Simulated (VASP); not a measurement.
Here is a VASP 6.6.1 calculation.

Contents of INCAR:

```
SYSTEM = Zn2Se3
ALGO     = Normal         ! electronic algorithm
EDIFF    = 1E-6           ! SCF threshold, eV
ENCUT    = 500            ! plane-wave cutoff, eV
GGA      = PE             ! functional
GGA_COMPAT= .FALSE.      
ISIF     = 2              ! what is computed and relaxed
ISMEAR   = 0              ! smearing method
LASPH    = .TRUE.         ! aspherical terms in the spheres
LCHARG   = .TRUE.         ! write CHGCAR
LELF     = .TRUE.         ! ELF
LREAL    = .FALSE.        ! projectors in reciprocal space
LVHAR    = .TRUE.       
LWAVE    = .FALSE.        ! write WAVECAR
NBANDS   = 53             ! bands
NELM     = 120            ! most SCF steps
PREC     = Accurate       ! precision mode
SIGMA    = 0.1            ! smearing width, eV
```

The input KPOINTS:

```
k-points
0
G
  6 6 6
  0 0 0
```

File POSCAR:

```
Zn2Se3
1.0
    6.2219302462      0.0000000000      0.0000000000
    0.0000000000      6.2219302462      0.0000000000
    0.0000000000      0.0000000000      6.2219302462
Zn Se
4 6
Direct
    0.2500000000      0.2500000000      0.2500000000
    0.2500000000      0.7500000000      0.7500000000
    0.7500000000      0.7500000000      0.2500000000
    0.7500000000      0.2500000000      0.7500000000
    0.0000000000      0.5000000000      0.5000000000
    0.0000000000      0.5000000000      0.0000000000
    0.5000000000      0.0000000000      0.5000000000
    0.0000000000      0.0000000000      0.5000000000
    0.5000000000      0.0000000000      0.0000000000
    0.5000000000      0.5000000000      0.0000000000
```

Potentials or basis: VASP PAW PBE potentials, release 64 (Zn, Se).

The run is started by

```console
$ cat potpaw_PBE.64/Zn/POTCAR potpaw_PBE.64/Se/POTCAR > POTCAR
$ mpirun -np 1 vasp_std > vasp.out
```

Task: Predict the band gap on the k mesh.

Result: Zero (bands 42 and 43 overlap by 2.33 eV).

Task: Estimate the pressure.

Result: 0.1 GPa.

The PBE single point behind this (10 atoms in its input) took 7.1 min (wall time) on one MPI rank of Intel Xeon 8259CL. The host was shared with other jobs.
